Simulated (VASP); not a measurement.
# BeSb (Fm-3m) in VASP: single point with LDA

Aim: the single point of BeSb with LDA.

Program: VASP 6.6.1. These are calculated values, not measurements. Logs are shortened: lines on timing, memory, paths and dates and some standing lists are left out, and cuts for length are marked.

## Step 1: The cell of the first run

It takes space group Fm-3m (No. 225, cubic). Conventional cell: a = 5.529 Å, b = 5.529 Å, c = 5.529 Å, α = 90.00°, β = 90.00°, γ = 90.00°. Be (site symmetry m-3m) has 6 Sb at 2.76 Å within 3.6 Å. Sb (site symmetry m-3m) has 6 Be at 2.76 Å within 3.6 Å.

## Step 2: Single point, LDA

File INCAR:

```
SYSTEM = BeSb
ALGO     = Normal         ! electronic algorithm
EDIFF    = 1E-6           ! SCF threshold, eV
ENCUT    = 600            ! plane-wave cutoff, eV
GGA_COMPAT= .False.      
ISIF     = 2              ! what is computed and relaxed
ISMEAR   = 0              ! smearing method
LASPH    = .True.         ! aspherical terms in the spheres
LCHARG   = .True.         ! write CHGCAR
LELF     = .True.         ! ELF
LREAL    = .False.        ! projectors in reciprocal space
LVHAR    = .True.       
LWAVE    = .False.        ! write WAVECAR
NBANDS   = 10             ! bands
NELM     = 120            ! most SCF steps
PREC     = Accurate       ! precision mode
SIGMA    = 0.0358         ! smearing width, eV
```

File KPOINTS:

```
k-points
0
Gamma
  11 11 11
  0 0 0
```

File POSCAR:

```
BeSb
1.0
    0.0000000000      2.7646500000      2.7646500000
    2.7646500000      0.0000000000      2.7646500000
    2.7646500000      2.7646500000      0.0000000000
Be Sb
1 1
Direct
    0.0000000000      0.0000000000      0.0000000000
    0.5000000000      0.5000000000      0.5000000000
```

Potentials or basis: VASP PAW LDA potentials, release 64 (Be, Sb).

Launch:

```console
$ cat potpaw_LDA.64/Be/POTCAR potpaw_LDA.64/Sb/POTCAR > POTCAR
$ mpirun -np 1 vasp_std > vasp.out
```

OUTCAR:

```text
SYSTEM = BeSb
   EDIFF = 1E-6
   ENCUT = 600
   ISIF = 2
   ISMEAR = 0
   LASPH = .True.
   LREAL = .False.
   NELM = 120
   PREC = Accurate

 ion  position               nearest neighbor table
   1  0.000  0.000  0.000-   2 2.76   2 2.76   2 2.76   2 2.76   2 2.76   2 2.76
   2  0.500  0.500  0.500-   1 2.76   1 2.76   1 2.76   1 2.76   1 2.76   1 2.76

  LATTYP: Found a face centered cubic cell.
 ALAT       =     5.5293000000

  Lattice vectors:

 A1 = (   0.0000000000,   2.7646500000,   2.7646500000)
 A2 = (   2.7646500000,   0.0000000000,   2.7646500000)
 A3 = (   2.7646500000,   2.7646500000,   0.0000000000)

Analysis of symmetry for initial positions (statically):
=====================================================================
 Subroutine PRICEL returns:
 Original cell was already a primitive cell.

 Routine SETGRP: Setting up the symmetry group for a
 face centered cubic supercell.

 Subroutine GETGRP returns: Found 48 space group operations
 (whereof 48 operations were pure point group operations)
 out of a pool of 48 trial point group operations.

The static configuration has the point symmetry O_h .

Analysis of symmetry for dynamics (positions and initial velocities):
=====================================================================
 Subroutine PRICEL returns:
 Original cell was already a primitive cell.

 Routine SETGRP: Setting up the symmetry group for a
 face centered cubic supercell.

 Subroutine GETGRP returns: Found 48 space group operations
 (whereof 48 operations were pure point group operations)
 out of a pool of 48 trial point group operations.

The dynamic configuration has the point symmetry O_h .

 Subroutine INISYM returns: Found 48 space group operations
 (whereof 48 operations are pure point group operations),
 and found     1 'primitive' translations

----------------------------------------------------------------------------------------

                                     Primitive cell

  volume of cell :      42.2620

  direct lattice vectors                    reciprocal lattice vectors
     0.000000000  2.764650000  2.764650000    -0.180854719  0.180854719  0.180854719
     2.764650000  0.000000000  2.764650000     0.180854719 -0.180854719  0.180854719
     2.764650000  2.764650000  0.000000000     0.180854719  0.180854719 -0.180854719

  length of vectors
     3.909805525  3.909805525  3.909805525     0.313249563  0.313249563  0.313249563

  position of ions in fractional coordinates (direct lattice)
     0.000000000  0.000000000  0.000000000
     0.500000000  0.500000000  0.500000000

  ion indices of the primitive-cell ions
   primitive index   ion index
                 1           1
                 2           2

----------------------------------------------------------------------------------------

 KPOINTS: k-points

Automatic generation of k-mesh.
 Grid dimensions read from file:
 generate k-points for:   11   11   11

 Generating k-lattice:

  Cartesian coordinates                     Fractional coordinates (reciprocal lattice)
    -0.016441338  0.016441338  0.016441338     0.090909091  0.000000000  0.000000000
     0.016441338 -0.016441338  0.016441338     0.000000000  0.090909091  0.000000000
     0.016441338  0.016441338 -0.016441338     0.000000000  0.000000000  0.090909091

  Length of vectors
     0.028477233  0.028477233  0.028477233

  Shift w.r.t. Gamma in fractional coordinates (k-lattice)
     0.000000000  0.000000000  0.000000000

 Subroutine IBZKPT returns following result:
 ===========================================

 Found     56 irreducible k-points:

 Following reciprocal coordinates:
            Coordinates               Weight
  0.000000  0.000000  0.000000      1.000000
  0.090909  0.000000  0.000000      8.000000
  0.181818  0.000000  0.000000      8.000000
  0.272727  0.000000  0.000000      8.000000
  0.363636  0.000000  0.000000      8.000000
  0.454545  0.000000  0.000000      8.000000
[... 16 lines left out ...]
 -0.272727  0.181818  0.000000     24.000000
 -0.181818  0.181818  0.000000     12.000000
 [... further k-points ...]
   k-points           NKPTS =     56   k-points in BZ     NKDIM =     56   number of bands    NBANDS=     10
   number of dos      NEDOS =    301   number of ions     NIONS =      2
   total plane-waves  NPLWV =  32768
   dimension x,y,z NGX =    32 NGY =   32 NGZ =   32
   dimension x,y,z NGXF=    64 NGYF=   64 NGZF=   64
   ions per type =               1   1
   NGX,Y,Z   is equivalent  to a cutoff of  13.61, 13.61, 13.61 a.u.
   NGXF,Y,Z  is equivalent  to a cutoff of  27.21, 27.21, 27.21 a.u.
 SYSTEM =  BeSb
   PREC   = accura    normal or accurate (medium, high low for compatibility)
   ISTART =      0    job   : 0-new  1-cont  2-samecut
   ICHARG =      2    charge: 1-file 2-atom 10-const
   ISPIN  =      1    spin polarized calculation?
   LNONCOLLINEAR =      F non collinear calculations
   LSORBIT =      F    spin-orbit coupling
   LASPH  =      T    aspherical Exc in radial PAW
   ENCUT  =  600.0 eV  44.10 Ry    6.64 a.u.   7.81  7.81  7.81*2*pi/ulx,y,z
   NELM   =    120;   NELMIN=  2; NELMDL= -5     # of ELM steps
   EDIFF  = 0.1E-05   stopping-criterion for ELM
   LREAL  =      F    real-space projection
[... 7 lines left out ...]
   TEBEG  =    0.0;   TEEND  =   0.0 temperature during run
   PSTRESS=    0.0 pullay stress
   NELECT =       7.0000    total number of electrons
   NUPDOWN=      -1.0000    fix difference up-down
   EMIN   =  10.00;   EMAX   =-10.00  energy-range for DOS
   EFERMI =   0.00;   METHOD = LEGACY
   ISMEAR =     0;   SIGMA  =   0.04  broadening in eV -4-tet -1-fermi 0-gaus
   EFERMI_NEDOS =   21; number of points for ismear=-14 and -15
   IALGO  =     38    algorithm
   IMIX   =      4    mixing-type and parameters
     AMIX     =   0.40;   BMIX     =  1.00
     AMIX_MAG =   1.60;   BMIX_MAG =  1.00
  volume/ion in A,a.u.               =      21.13       142.60
  Fermi-wavevector in a.u.,A,eV,Ry     =   0.899064  1.698985 10.997812  0.808316
  Thomas-Fermi vector in A             =   2.021851
   LORBIT       =      0    0 simple, 1 ext, 2 COOP (PROOUT), +10 PAW based schemes
   GGA     = CA    functional components
   LHFCALC =     F    Hartree Fock is set to
   AEXX    =    0.0000 exact exchange contribution
   IVDW    =     0    specifies the selected vdW correction
   LEPSILON=     F    determine dielectric tensor
   LRPA    =     F    only Hartree local field effects (RPA)
 non-spin polarized calculation
 Gauss-broadening in eV      SIGMA  =   0.04
  energy-cutoff  :      600.00
  volume of cell :       42.26
 maximum number of plane-waves:      1421
   NGX = 15   NGY = 15   NGZ = 15

 number of electron       7.0000000 magnetization

 Free energy of the ion-electron system (eV)
  ---------------------------------------------------
  ext. energy  EPLUGINS =         0.00000000
  ---------------------------------------------------
  free energy    TOTEN  =        -8.01102328 eV

  energy without entropy =       -8.01038860  energy(sigma->0) =       -8.01070594

 E-fermi :   5.6731     XC(G=0):  -9.6756

 val. band max:        5.6498043978   @ k =  -0.4545   0.1818   0.0909
 cond. band min:       5.7715505143   @ k =  -0.4545   0.0909   0.0000
 fundamental gap:      0.1217461165
 Fermi energy:         5.6730836291

 k-point     1 :       0.0000    0.0000    0.0000
  band No.  band energies     occupation
      1      -5.5050      2.00000
      2       6.6887      0.00000
      3       6.6887      0.00000
      4       6.6887      0.00000
      5       9.5267      0.00000
      6      12.3982      0.00000
      7      12.3982      0.00000
      8      12.3982      0.00000
      9      13.0084      0.00000
     10      13.0084      0.00000

 k-point     2 :       0.0909    0.0000    0.0000
  band No.  band energies     occupation
      1      -5.4016      2.00000
      2       5.8402      0.00000
      3       6.6751      0.00000
      4       6.6751      0.00000
      5       9.9313      0.00000
      6      11.8520      0.00000
      7      11.8520      0.00000
      8      12.3182      0.00000
      9      12.8388      0.00000
     10      13.2371      0.00000

 k-point     3 :       0.1818    0.0000    0.0000
  band No.  band energies     occupation
      1      -5.0971      2.00000
      2       4.2579      2.00000
      3       6.6583      0.00000
      4       6.6583      0.00000
      5      10.1092      0.00000
      6      10.8276      0.00000
      7      10.8276      0.00000
      8      12.0709      0.00000
      9      13.2925      0.00000
     10      13.8938      0.00000

 k-point     4 :       0.2727    0.0000    0.0000
  band No.  band energies     occupation
      1      -4.6144      2.00000
      2       2.6374      2.00000
      3       6.6864      0.00000
      4       6.6864      0.00000
      5       9.8296      0.00000
      6       9.8296      0.00000
      7       9.8757      0.00000
      8      11.7780      0.00000
      9      14.4072      0.00000
     10      14.9134      0.00000

 k-point     5 :       0.3636    0.0000    0.0000
  band No.  band energies     occupation
      1      -4.0209      2.00000
      2       1.2320      2.00000
      3       6.7868      0.00000
      4       6.7868      0.00000
      5       9.0200      0.00000
      6       9.0200      0.00000
      7       9.6208      0.00000
      8      11.5455      0.00000
      9      15.7347      0.00000
     10      16.2223      0.00000

 k-point     6 :       0.4545    0.0000    0.0000
  band No.  band energies     occupation
      1      -3.5212      2.00000
      2       0.3138      2.00000
      3       6.9129      0.00000
      4       6.9129      0.00000
      5       8.5238      0.00000
      6       8.5238      0.00000
      7       9.4774      0.00000
      8      11.4199      0.00000
      9      16.9729      0.00000
     10      17.7069      0.00000
[... 183 lines left out ...]
 k-point    21 :      -0.4545    0.1818    0.0000
  band No.  band energies     occupation
      1      -3.1526      2.00000
      2       0.5757      2.00000
      3       4.2689      2.00000
      4       5.6263      1.93554
      5       7.8083      0.00000
      6      10.3120      0.00000
      7      11.9223      0.00000
      8      13.1266      0.00000
      9      14.8206      0.00000
     10      16.9557      0.00000

 k-point    22 :      -0.3636    0.1818    0.0000
  band No.  band energies     occupation
      1      -3.3535      2.00000
      2       0.9074      2.00000
      3       3.9758      2.00000
      4       6.1678      0.00000
      5       8.2221      0.00000
      6       9.6737      0.00000
      7      11.8575      0.00000
      8      13.4386      0.00000
      9      15.3595      0.00000
     10      16.0769      0.00000

 k-point    23 :      -0.2727    0.1818    0.0000
  band No.  band energies     occupation
      1      -3.8986      2.00000
      2       1.9181      2.00000
      3       3.9502      2.00000
      4       6.8732      0.00000
      5       8.7787      0.00000
      6       9.1259      0.00000
      7      11.8729      0.00000
      8      13.5537      0.00000
      9      14.0764      0.00000
     10      14.8812      0.00000

 k-point    24 :      -0.1818    0.1818    0.0000
  band No.  band energies     occupation
      1      -4.4493      2.00000
      2       3.0249      2.00000
      3       4.4019      2.00000
      4       7.4624      0.00000
      5       8.8836      0.00000
      6       9.4441      0.00000
      7      11.7528      0.00000
      8      12.9660      0.00000
      9      13.5115      0.00000
     10      14.1044      0.00000

 [... further k-points ...]
[... 5 lines left out ...]
  --------------------------------------------------------------------------------------
  -------------------------------------------------------------------------------------
  Total       -2.9058842     -2.9058842     -2.9058842      0.0000000      0.0000000     -0.0000000
  in kB     -110.1636741   -110.1636741   -110.1636741      0.0000000      0.0000000     -0.0000000
  external PRESSURE =    -110.1636741 kB  Pullay stress =       0.0000000 kB

 VOLUME and BASIS-vectors are now :
 -----------------------------------------------------------------------------
  energy-cutoff  :      600.00
  volume of cell :       42.26
      direct lattice vectors                 reciprocal lattice vectors
     0.000000000  2.764650000  2.764650000    -0.180854719  0.180854719  0.180854719
     2.764650000  0.000000000  2.764650000     0.180854719 -0.180854719  0.180854719
     2.764650000  2.764650000  0.000000000     0.180854719  0.180854719 -0.180854719

 POSITION                                       TOTAL-FORCE (eV/Angst)
 -----------------------------------------------------------------------------------
      0.00000      0.00000      0.00000         0.000000      0.000000      0.000000
      2.76465      2.76465      2.76465         0.000000      0.000000      0.000000
 -----------------------------------------------------------------------------------
    total drift:                                0.000000     -0.000000     -0.000000

  FREE ENERGIE OF THE ION-ELECTRON SYSTEM (eV)
  ---------------------------------------------------
  free  energy   TOTEN  =        -8.0110232801 eV

  energy  without entropy=       -8.0103885967  energy(sigma->0) =       -8.01070594
```

Wall time 18 s (1 thread of Intel Xeon (Emerald Rapids), shared host); peak memory 0.17 GiB.

Results:

```yaml
Free_energy: -8.0110 eV
Pressure: -11.0 GPa
Band_gap_on_the_k_mesh: zero (an odd number of electrons rules out a gap without spin polarisation)
```

Caveat: the cell stands under tension; spin-orbit coupling is left out, which moves the levels of the heavy elements; an odd number of electrons without spin polarisation forces a metal; a magnetic or distorted state may lie lower.

The gap in the log of VASP goes by the Fermi energy; the results here count the filled bands.